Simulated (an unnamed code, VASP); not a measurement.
**Si2Mo5 in VASP and in the unnamed code**

```
CELL_PARAMETERS angstrom
-4.73789 4.73789 2.42434
4.73789 -4.73789 2.42434
4.73789 4.73789 -2.42434
ATOMIC_POSITIONS crystal
Si 0.16743 0.66743 0.83486
Si 0.33257 0.16743 0.50000
Si 0.83257 0.33257 0.16514
Si 0.66743 0.83257 0.50000
Mo 0.75000 0.25000 0.50000
Mo 0.25000 0.75000 0.50000
Mo 0.21848 0.92440 0.14288
Mo 0.42440 0.71848 0.14288
Mo 0.07560 0.21848 0.29408
Mo 0.28152 0.42440 0.70592
Mo 0.57560 0.28152 0.85712
Mo 0.78152 0.07560 0.85712
Mo 0.92440 0.78152 0.70592
Mo 0.71848 0.57560 0.29408
```

Alike in both runs: functional PBE; k mesh 4 × 4 × 4; occupations gaussian, width 0.2 eV; no spin polarisation.

The unnamed code relaxed the structure, and its values are those at the end. VASP's run is a single point on that final structure, the one shown.

|  | VASP | unnamed code |
| --- | --- | --- |
| version | VASP 6.6.1 | unnamed code |
| potentials or method | VASP PAW PBE potentials, release 64 (Si, Mo_sv) | scalar-relativistic, plane waves, PAW |
| plane-wave cutoff (eV) | 520 | 420 |
| valence electrons in the cell | 156 | 156 |

VASP gave:

```
gap on the k mesh at the Fermi level (eV) : none
pressure (GPa)                            : 0.6
rms of the force components (eV/Å)        : 0.019
```

Q: Estimate the unnamed code's values.

A: gap on the k mesh at the Fermi level (eV): none; pressure (GPa): 0.3; rms of the force components (eV/Å): 0.017.

A gap of «none» marks a metal or a gap that the smearing closes. With one functional, cell and mesh, what is left measures potentials, basis and numerics.

The k mesh is coarse, so the values compare programs but aren't converged.

Run times:

|  | VASP | unnamed code |
| --- | --- | --- |
| wall time | not given | 101 s |
| run on | 1 core | 1 thread |
| processor | AMD EPYC 9R45 (Zen 5) | Arm Neoverse V2 |
| launch command | `mpirun -np 1 vasp_std > vasp.out` | `dft run input.yaml --threads 1 --pin off --max-ram 2560MiB --backend cpu --events-out ev --progress --plain --runs-dir out` |

Each run was timed once on a shared host, so it is rough. The unnamed code's time covers its whole relaxation, of 5 steps. The unnamed code was a development build. These times show the scale of the cost.
